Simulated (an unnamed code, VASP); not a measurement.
Two plane-wave programs on HfBr

```
CELL_PARAMETERS angstrom
3.66651 0.00000 0.00000
0.00000 3.66651 0.00000
0.00000 0.00000 4.13093
ATOMIC_POSITIONS crystal
Hf 0.00000 0.00000 0.00000
Br 0.50000 0.50000 0.50000
```

Change from the starting cell: species swapped into the NbRu type (P4/mmm, No. 123).

Alike in both runs: task relaxation of cell and atoms; functional PBE; k mesh 6 × 6 × 4; occupations gaussian, width 0.1 eV; no spin polarisation.

```csv
,VASP,unnamed code
version,VASP 6.6.1,unnamed code
potentials or method,"VASP PAW PBE potentials, release 64 (Hf_pv, Br), cutoff 600 eV","scalar-relativistic, plane waves, PAW"
valence electrons in the cell,17,33
```

|  | VASP | unnamed code | unnamed code less VASP |
| --- | --- | --- | --- |
| gap on the k mesh at the Fermi level, each at its own relaxed structure (eV) | none | none | - |
| relaxed volume (Å³/atom) | 20.62 | 20.77 | +0.150 |
| relaxed length of the cell vector where the two differ most in proportion (Å) | 4.033 | 4.058 | +0.0246 |

A gap of «none» marks a metal or a gap that the smearing closes. VASP's potentials hold 17 valence electrons a cell and the unnamed code's 33, so a difference there can come from the potentials and not from the codes.

The k mesh is coarse, so the values compare programs but aren't converged. Spin-orbit coupling is off throughout. Noted on VASP's run: the volume moved by over 15 %.

Run times:

- unnamed code: 15 s of wall time on 1 thread of an Arm Neoverse V2, started by `dft run input.yaml --threads 1 --pin off --max-ram 2048MiB --backend cpu --events-out ev --progress --plain --runs-dir out`.

Each time is that of a single run on a host shared with other jobs, which can slow it. The unnamed code's time covers its whole relaxation, of 7 steps. The unnamed code was a development build.
